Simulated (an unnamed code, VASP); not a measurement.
**Two plane-wave programs on MgI2**

```
Mg I
1.0
     4.13073    0.00000    0.00000
    -2.06536    3.57731    0.00000
     0.00000    0.00000    7.23507
Mg I
1 2
Direct
  0.00000 0.00000 0.00000
  0.33333 0.66667 0.76897
  0.66667 0.33333 0.23103
```

Change from the starting cell: strain along c alone, the other axes held, atoms relaxed: +3.0 %.

Alike in both runs: functional PBEsol; k mesh 6 × 6 × 4; occupations gaussian, width 0.02 eV; no spin polarisation.

The unnamed code relaxed the structure, and its values are those at the end. VASP's run is a single point on that final structure, the one shown.

```csv
,VASP,unnamed code
version,VASP 6.6.1,unnamed code
potentials or method,"VASP PAW PBE potentials, release 64 (Mg, I)","scalar-relativistic, plane waves, PAW"
plane-wave cutoff (eV),520,420
valence electrons in the cell,16,44
```

VASP gave:

- gap on the k mesh at the Fermi level (eV): 3.54
- least direct gap on the mesh (eV): 3.69
- pressure (GPa): -0.1
- rms of the force components (eV/Å): 0.003

Question: Which values does the unnamed code return?

Answer: gap on the k mesh at the Fermi level (eV): 3.55; least direct gap on the mesh (eV): 3.70; pressure (GPa): -0.1; rms of the force components (eV/Å): 0.001.

VASP's potentials were made for PBE, not for PBEsol. The functional is the same, so the differences come from potentials, cutoffs and numerics. VASP's potentials hold 16 valence electrons a cell and the unnamed code's 44, so a difference there can come from the potentials and not from the codes. The unnamed code's warnings: stress scf threshold loose.

Spin-orbit coupling is off throughout.

Time and hardware:

- unnamed code: 13 s of wall time on 1 thread of an Arm Neoverse V2, started by `dft run input.yaml --threads 1 --pin off --max-ram 2560MiB --backend cpu --events-out ev --progress --plain --runs-dir out`.

Each time is that of a single run on a host shared with other jobs, which can slow it. The unnamed code's time covers its whole relaxation, of 4 steps. The unnamed code was a development build.
